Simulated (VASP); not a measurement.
# Cu3O2 (R-3m) in VASP: single point with PBE

Aim: the single point of Cu3O2 with PBE.

All numbers are computed with VASP 6.6.1; they aren't measurements. Logs are shortened: lines on timing, memory, paths and dates and some standing lists are left out, and cuts for length are marked.

## (1) The cell of the first run

Symmetry: R-3m, No. 166, trigonal system. The conventional cell has a = 5.926 Å, b = 5.926 Å, c = 6.587 Å, α = 90.00°, β = 90.00°, γ = 120.00°. Within 2.4 Å of Cu (site symmetry 2/m) lie 2 O at 1.82 Å. Within 2.4 Å of O (site symmetry 3m) lie 3 Cu at 1.82 Å.

## (2) Single point, PBE

POSCAR reads:

```
Cu3O2
1.0
    2.9630035274      1.7106908842      2.1957922000
   -2.9630035274      1.7106908842      2.1957922000
    0.0000000000     -3.4213817683      2.1957922000
Cu O
3 2
Direct
    0.5000000000      0.0000000000      0.0000000000
    0.0000000000      0.5000000000      0.0000000000
    0.0000000000      0.0000000000      0.5000000000
    0.2629700000      0.2629700000      0.2629700000
    0.7370300000      0.7370300000      0.7370300000
```

INCAR.step1 reads:

```
PREC = Accurate
ENCUT = 610
EDIFF = 1E-6
ISMEAR = 0
SIGMA = 0.1
LREAL = False
LASPH = True
NELM = 120
ALGO = Normal
ISIF = 2
LWAVE = False
LCHARG = True
LMAXMIX = 4
GGA = PE
NBANDS = 42
GGA_COMPAT = False
NEDOS = 2001
LORBIT = 11
```

KPOINTS.step1 reads:

```
Automatic mesh
0
Gamma
  12 12 12
```

INCAR.step2 reads:

```
PREC = Accurate
ENCUT = 610
EDIFF = 1E-6
ISMEAR = -5
SIGMA = 0.1
LREAL = False
LASPH = True
NELM = 120
ALGO = Normal
ISIF = 2
LWAVE = False
LCHARG = False
LMAXMIX = 4
GGA = PE
LORBIT = 11
NBANDS = 42
NEDOS = 2001
ICHARG = 11
GGA_COMPAT = False
```

KPOINTS.step2 reads:

```
Automatic mesh
0
Gamma
  18 18 18
```

Potentials or basis: VASP PAW PBE potentials, release 64 (Cu_sv_GW, O).

The run is started by

```console
cat potpaw_PBE.64/Cu_sv_GW/POTCAR potpaw_PBE.64/O/POTCAR > POTCAR
cp INCAR.step1 INCAR
cp KPOINTS.step1 KPOINTS
mpirun -np 1 vasp_std > vasp.out
cp INCAR.step2 INCAR
cp KPOINTS.step2 KPOINTS
mpirun -np 1 vasp_std > vasp.out
```

OUTCAR:

```text
PREC = Accurate
   ENCUT = 610
   EDIFF = 1E-6
   ISMEAR = -5
   LREAL = False
   LASPH = True
   NELM = 120
   ISIF = 2
   GGA = PE
   LORBIT = 11
   ICHARG = 11

 ion  position               nearest neighbor table
   1  0.500  0.000  0.000-   4 1.82   5 1.82
   2  0.000  0.500  0.000-   4 1.82   5 1.82
   3  0.000  0.000  0.500-   4 1.82   5 1.82
   4  0.263  0.263  0.263-   1 1.82   2 1.82   3 1.82
   5  0.737  0.737  0.737-   1 1.82   2 1.82   3 1.82

  LATTYP: Found a trigonal (rhomboedric) cell.
 ALAT       =     4.0653851712
 COS(alpha) =    -0.0624070287

  Lattice vectors:

 A1 = (   2.9630035274,   1.7106908842,   2.1957922000)
 A2 = (  -2.9630035274,   1.7106908842,   2.1957922000)
 A3 = (   0.0000000000,  -3.4213817683,   2.1957922000)

Analysis of symmetry for initial positions (statically):
=====================================================================
 Subroutine PRICEL returns:
 Original cell was already a primitive cell.

 Routine SETGRP: Setting up the symmetry group for a
 trigonal (rhombohedral) supercell.

 Subroutine GETGRP returns: Found 12 space group operations
 (whereof 12 operations were pure point group operations)
 out of a pool of 12 trial point group operations.

The static configuration has the point symmetry D_3d.

Analysis of symmetry for dynamics (positions and initial velocities):
=====================================================================
 Subroutine PRICEL returns:
 Original cell was already a primitive cell.

 Routine SETGRP: Setting up the symmetry group for a
 trigonal (rhombohedral) supercell.

 Subroutine GETGRP returns: Found 12 space group operations
 (whereof 12 operations were pure point group operations)
 out of a pool of 12 trial point group operations.

The dynamic configuration has the point symmetry D_3d.

 Subroutine INISYM returns: Found 12 space group operations
 (whereof 12 operations are pure point group operations),
 and found     1 'primitive' translations

----------------------------------------------------------------------------------------

                                     Primitive cell

  volume of cell :      66.7800

  direct lattice vectors                    reciprocal lattice vectors
     2.963003527  1.710690884  2.195792200     0.168747690  0.097426524  0.151805500
    -2.963003527  1.710690884  2.195792200    -0.168747690  0.097426524  0.151805500
     0.000000000 -3.421381768  2.195792200     0.000000000 -0.194853048  0.151805500

  length of vectors
     4.065385171  4.065385171  4.065385171     0.247007328  0.247007328  0.247007328

  position of ions in fractional coordinates (direct lattice)
     0.500000000  0.000000000  1.000000000
     0.000000000  0.500000000  1.000000000
     0.000000000  0.000000000  0.500000000
     0.262970000  0.262970000  0.262970000
     0.737030000  0.737030000  0.737030000

  ion indices of the primitive-cell ions
   primitive index   ion index
                 1           1
                 2           2
                 3           3
                 4           4
                 5           5

----------------------------------------------------------------------------------------

 KPOINTS: Automatic mesh

Automatic generation of k-mesh.
 Grid dimensions read from file:
 generate k-points for:   18   18   18

 Generating k-lattice:

  Cartesian coordinates                     Fractional coordinates (reciprocal lattice)
     0.009374872  0.005412585  0.008433639     0.055555556  0.000000000  0.000000000
    -0.009374872  0.005412585  0.008433639     0.000000000  0.055555556  0.000000000
     0.000000000 -0.010825169  0.008433639     0.000000000  0.000000000  0.055555556

  Length of vectors
     0.013722629  0.013722629  0.013722629

  Shift w.r.t. Gamma in fractional coordinates (k-lattice)
     0.000000000  0.000000000  0.000000000

 TETIRR: Found   8688 inequivalent tetrahedra from    34992

 Subroutine IBZKPT returns following result:
 ===========================================

 Found    580 irreducible k-points:

 Following reciprocal coordinates:
            Coordinates               Weight
  0.000000  0.000000  0.000000      1.000000
  0.055556  0.000000  0.000000      6.000000
  0.111111  0.000000  0.000000      6.000000
  0.166667  0.000000  0.000000      6.000000
  0.222222  0.000000  0.000000      6.000000
  0.277778  0.000000  0.000000      6.000000
[... 16 lines left out ...]
 -0.277778  0.055556 -0.000000     12.000000
 -0.222222  0.055556  0.000000     12.000000
 [... further k-points ...]
   k-points           NKPTS =    580   k-points in BZ     NKDIM =    580   number of bands    NBANDS=     42
   number of dos      NEDOS =   2001   number of ions     NIONS =      5
   total plane-waves  NPLWV =  46656
   dimension x,y,z NGX =    36 NGY =   36 NGZ =   36
   dimension x,y,z NGXF=    72 NGYF=   72 NGZF=   72
   ions per type =               3   2
   NGX,Y,Z   is equivalent  to a cutoff of  14.72, 14.72, 14.72 a.u.
   NGXF,Y,Z  is equivalent  to a cutoff of  29.44, 29.44, 29.44 a.u.
 SYSTEM =  unknown system
   PREC   = accura    normal or accurate (medium, high low for compatibility)
   ISTART =      0    job   : 0-new  1-cont  2-samecut
   ICHARG =     11    charge: 1-file 2-atom 10-const
   ISPIN  =      1    spin polarized calculation?
   LNONCOLLINEAR =      F non collinear calculations
   LSORBIT =      F    spin-orbit coupling
   LASPH  =      T    aspherical Exc in radial PAW
   ENCUT  =  610.0 eV  44.83 Ry    6.70 a.u.   8.19  8.19  8.19*2*pi/ulx,y,z
   NELM   =    120;   NELMIN=  2; NELMDL=  0     # of ELM steps
   EDIFF  = 0.1E-05   stopping-criterion for ELM
   LREAL  =      F    real-space projection
   EDIFFG = 0.1E-04   stopping-criterion for IOM
   NSW    =      0    number of steps for IOM
   IBRION =     -1    ionic relax: 0-MD 1-quasi-New 2-CG
   NFREE  =      0    steps in history (QN), initial steepest desc. (CG)
   ISIF   =      2    stress and relaxation
   ISYM   =      2    0-nonsym 1-usesym 2-fastsym
   POTIM  = 0.5000    time-step for ionic-motion
   TEBEG  =    0.0;   TEEND  =   0.0 temperature during run
   PSTRESS=    0.0 pullay stress
   NELECT =      69.0000    total number of electrons
   NUPDOWN=      -1.0000    fix difference up-down
   EMIN   =  10.00;   EMAX   =-10.00  energy-range for DOS
   EFERMI =   0.00;   METHOD = LEGACY
   ISMEAR =    -5;   SIGMA  =   0.10  broadening in eV -4-tet -1-fermi 0-gaus
   EFERMI_NEDOS =   21; number of points for ismear=-14 and -15
   IALGO  =     38    algorithm
   IMIX   =      4    mixing-type and parameters
     AMIX     =   0.40;   BMIX     =  1.00
     AMIX_MAG =   1.60;   BMIX_MAG =  1.00
  volume/ion in A,a.u.               =      13.36        90.13
  Fermi-wavevector in a.u.,A,eV,Ry     =   1.655042  3.127577 37.268608  2.739165
  Thomas-Fermi vector in A             =   2.743206
   LORBIT       =     11    0 simple, 1 ext, 2 COOP (PROOUT), +10 PAW based schemes
   GGA     = PE    functional components
   LHFCALC =     F    Hartree Fock is set to
   AEXX    =    0.0000 exact exchange contribution
   IVDW    =     0    specifies the selected vdW correction
   LEPSILON=     F    determine dielectric tensor
   LRPA    =     F    only Hartree local field effects (RPA)
 non-spin polarized calculation
 Fermi weights with tetrahedron method with Bloechl corrections
  energy-cutoff  :      610.00
  volume of cell :       66.78
 maximum number of plane-waves:      2313
 NGX is ok and might be reduce to    36

 number of electron      68.9999923 magnetization

 Free energy of the ion-electron system (eV)
  ---------------------------------------------------
  ext. energy  EPLUGINS =         0.00000000
  ---------------------------------------------------
  free energy    TOTEN  =       -23.29507409 eV

  energy without entropy =      -23.29507409  energy(sigma->0) =      -23.29507409

 E-fermi :   3.3281     XC(G=0): -10.8952

 val. band max:        3.3286669750   @ k =  -0.3889   0.4444   0.3889
 cond. band min:       3.3198248898   @ k =  -0.1667   0.1111   0.0556
 fundamental gap:     -0.0088420851
 Fermi energy:         3.3280826713

 k-point     1 :       0.0000    0.0000    0.0000
  band No.  band energies     occupation
      1    -108.8048      2.00000
      2    -108.8019      2.00000
      3    -108.8019      2.00000
      4     -66.4685      2.00000
      5     -66.4557      2.00000
      6     -66.4557      2.00000
[... 34 lines left out ...]
     41      13.6282      0.00000
     42      15.2884      0.00000

 k-point     2 :       0.0556    0.0000    0.0000
  band No.  band energies     occupation
      1    -108.8045      2.00000
      2    -108.8017      2.00000
      3    -108.8016      2.00000
      4     -66.4683      2.00000
      5     -66.4556      2.00000
      6     -66.4555      2.00000
[... 34 lines left out ...]
     41      13.4522      0.00000
     42      14.8052      0.00000

 k-point     3 :       0.1111    0.0000    0.0000
  band No.  band energies     occupation
      1    -108.8043      2.00000
      2    -108.8017      2.00000
      3    -108.8017      2.00000
      4     -66.4679      2.00000
      5     -66.4558      2.00000
      6     -66.4554      2.00000
[... 34 lines left out ...]
     41      13.2202      0.00000
     42      14.6953      0.00000

 k-point     4 :       0.1667    0.0000    0.0000
  band No.  band energies     occupation
      1    -108.8041      2.00000
      2    -108.8017      2.00000
      3    -108.8017      2.00000
      4     -66.4673      2.00000
      5     -66.4562      2.00000
      6     -66.4554      2.00000
[... 844 lines left out ...]
     41      13.1272      0.00000
     42      14.1411      0.00000

 k-point    23 :      -0.2778    0.0556   -0.0000
  band No.  band energies     occupation
      1    -108.8038      2.00000
      2    -108.8021      2.00000
      3    -108.8018      2.00000
      4     -66.4657      2.00000
      5     -66.4578      2.00000
      6     -66.4554      2.00000
[... 34 lines left out ...]
     41      13.0317      0.00000
     42      14.5441      0.00000

 k-point    24 :      -0.2222    0.0556    0.0000
  band No.  band energies     occupation
      1    -108.8039      2.00000
      2    -108.8018      2.00000
      3    -108.8018      2.00000
      4     -66.4664      2.00000
      5     -66.4571      2.00000
      6     -66.4554      2.00000
[... 34 lines left out ...]
     41      13.0704      0.00000
     42      14.8606      0.00000

 [... further k-points ...]
[... 5 lines left out ...]
  --------------------------------------------------------------------------------------
  -------------------------------------------------------------------------------------
  Total       -0.8617527     -0.8617527     -1.0080099      0.0000000     -0.0000000      0.0000000
  in kB      -20.6750728    -20.6750728    -24.1840595      0.0000000     -0.0000000      0.0000000
  external PRESSURE =     -21.8447350 kB  Pullay stress =       0.0000000 kB

 VOLUME and BASIS-vectors are now :
 -----------------------------------------------------------------------------
  energy-cutoff  :      610.00
  volume of cell :       66.78
      direct lattice vectors                 reciprocal lattice vectors
     2.963003527  1.710690884  2.195792200     0.168747690  0.097426524  0.151805500
    -2.963003527  1.710690884  2.195792200    -0.168747690  0.097426524  0.151805500
     0.000000000 -3.421381768  2.195792200     0.000000000 -0.194853048  0.151805500

 POSITION                                       TOTAL-FORCE (eV/Angst)
 -----------------------------------------------------------------------------------
      1.48150      0.85535      1.09790        -0.000000     -0.000000      0.000000
     -1.48150      0.85535      1.09790        -0.000000      0.000000      0.000000
      0.00000     -1.71069      1.09790         0.000000      0.000000      0.000000
      0.00000      0.00000      1.73228        -0.000000      0.000000      0.006842
      0.00000      0.00000      4.85509        -0.000000     -0.000000     -0.006842
 -----------------------------------------------------------------------------------
    total drift:                               -0.000000      0.000000     -0.000000

  FREE ENERGIE OF THE ION-ELECTRON SYSTEM (eV)
  ---------------------------------------------------
  free  energy   TOTEN  =       -23.2950740877 eV

  energy  without entropy=      -23.2950740877  energy(sigma->0) =      -23.29507409

 total charge

# of ion       s       p       d       f       tot
--------------------------------------------------
    1        2.288   6.376   8.899   0.012  17.575
    2        2.288   6.376   8.899   0.012  17.575
    3        2.288   6.376   8.899   0.012  17.575
    4        1.559   3.420   0.000   0.000   4.979
    5        1.559   3.420   0.000   0.000   4.979
--------------------------------------------------
tot          9.981  25.967  26.698   0.036  62.682
```

It took 27 min on 1 thread of Intel Xeon Platinum 8559C (Emerald Rapids), shared host; peak memory 1.6 GiB.

Results:

| Quantity | Value |
| --- | --- |
| Valence electrons inside the program's atomic spheres | Cu 17.57; O 4.98 |
